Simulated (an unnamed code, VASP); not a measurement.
# Two plane-wave programs on LiF

File INCAR:

```
PREC = Accurate ; ENCUT = 520
EDIFF = 1E-6 ; ISMEAR = 0
SIGMA = 0.1 ; LREAL = F
LASPH = T ; NELM = 100
ALGO = Normal ; ISIF = 2
LWAVE = F ; LCHARG = T
GGA = PS ; LELF = T
LVHAR = T ; NBANDS = 12
```

File KPOINTS:

```
regular mesh
0
Gamma
  8 8 8
```

POSCAR

```
LiF
1.0
    0.0000000000      2.0660712252      2.0660712252
    2.0660712252      0.0000000000      2.0660712252
    2.0660712252      2.0660712252      0.0000000000
Li F
1 1
Direct
    0.0000000000      0.0000000000      0.0000000000
    0.5000000000      0.5000000000      0.5000000000
```

Input for the unnamed code:

```yaml
crystal:
  lattice:
    - [0.0, 2.0660712252, 2.0660712252]
    - [2.0660712252, 0.0, 2.0660712252]
    - [2.0660712252, 2.0660712252, 0.0]
  atoms:
    - { symbol: Li, position: [0.0, 0.0, 0.0] }
    - { symbol: F, position: [0.5, 0.5, 0.5] }
basis:
  ecutwfc: 420
kpoints:
  mp_grid: { grid: [8, 8, 8] }
hamiltonian:
  xc: pbesol
scf:
  occupations: { method: gaussian, width: 0.1 }
output:
  forces: true
  stress: true
  eigenvalues: true
```

Alike in both runs: task single point; functional PBEsol; k mesh 8 × 8 × 8; occupations gaussian, width 0.1 eV; no spin polarisation.

```csv
,VASP,unnamed code
version,VASP 6.6.1,unnamed code
potentials or method,"VASP PAW PBE potentials, release 64 (Li_sv, F)","scalar-relativistic, plane waves, PAW"
plane-wave cutoff (eV),520,420
valence electrons in the cell,10,10
```

|  | VASP | unnamed code | unnamed code less VASP |
| --- | --- | --- | --- |
| gap on the k mesh at the Fermi level (eV) | 8.28 | 8.28 | +0.001 |
| least direct gap on the mesh (eV) | 8.28 | 8.28 | +0.001 |

VASP's potentials were made for PBE, not for PBEsol.

Noted on VASP's run: the cutoff is under 1.25 times that of the potentials, so the pressure is a little rough.

Time and hardware:

|  | unnamed code | VASP |
| --- | --- | --- |
| wall time | 1.3 s | not given |
| run on | 1 thread | 1 core |
| processor | not recorded | AMD EPYC 9R45 (Zen 5) |
| launch command | `dft run input.yaml --threads 1 --pin off --max-ram 1331MiB --backend cpu --events-out ev --progress --plain --runs-dir out` | `mpirun -np 1 vasp_std > vasp.out` |

Each time is that of a single run on a shared host, so it is rough. A time includes anything else that the run computed. The unnamed code was a development build. These times show the scale of the cost.
